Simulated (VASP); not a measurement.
Wanted: the native input for a VASP 6.6.1 run.

- Task: relaxation of the atoms
- Functional: PBE
- Dispersion: D3(BJ)
- Potentials or basis: VASP PAW PBE potentials, release 64 (Ga_d, Sb)
- Cutoff: 450 eV
- k mesh: 12 × 12 × 1
- Occupations: gaussian, width 0.01 eV
- Spin: no spin polarisation
- Dipole correction: yes
- Further INCAR settings: ALGO = Normal; EDIFF = 1e-07; NELMDL = -8; IBRION = 2; EDIFFG = -0.01; NSW = 60

The structure of GaSb lies in POSCAR:

```
GaSb
1.0
    4.2621676947      0.0000000000      0.0000000000
   -2.1310838473      3.6911454988      0.0000000000
    0.0000000000      0.0000000000     28.0000000000
Ga Sb
1 1
Direct
    0.3333333333      0.6666666667      0.5125770140
    0.6666666667      0.3333333333      0.4874229860
```

This cell differs from its parent crystal: biaxial strain -0.020.

These files were run (other wordings do the same):

INCAR

```
PREC = Accurate
ENCUT = 450
EDIFF = 1E-7
ISMEAR = 0
SIGMA = 0.01
LREAL = False
LASPH = True
NELM = 120
ALGO = Normal
ISIF = 2
LWAVE = False
LCHARG = False
LDIPOL = True
IDIPOL = 3
DIPOL = 0.5 0.5 0.500
GGA = PE
IVDW = 12
IBRION = 2
NSW = 60
EDIFFG = -0.01
GGA_COMPAT = False
NELMIN = 4
NELMDL = -8
```

KPOINTS

```
Automatic mesh
0
Gamma
  12 12 1
```

Potentials or basis: VASP PAW PBE potentials, release 64 (Ga_d, Sb).

The run is started by

```sh
$ cat potpaw_PBE.64/Ga_d/POTCAR potpaw_PBE.64/Sb/POTCAR > POTCAR
$ mpirun -np 1 vasp_std > vasp.out
```

It gave:

- Energy gained by relaxing: 2.2 meV/atom
- Ionic steps: 3
- Largest force after relaxing: 0.007 eV/Å
- Band gap on the k mesh: 1.01 eV (least direct gap 1.21 eV)
- Dispersion energy per atom: -0.148 eV

Caveat: the cell differs from its parent crystal (biaxial strain -0.020); spin-orbit coupling is left out, which moves the levels of the heavy elements.

It took 5.2 min on 1 thread of Intel(R) Xeon(R) Platinum 8259CL CPU @ 2.50GHz (Skylake/Cascade Lake), with other jobs on the host, peak memory 0.52 GiB.
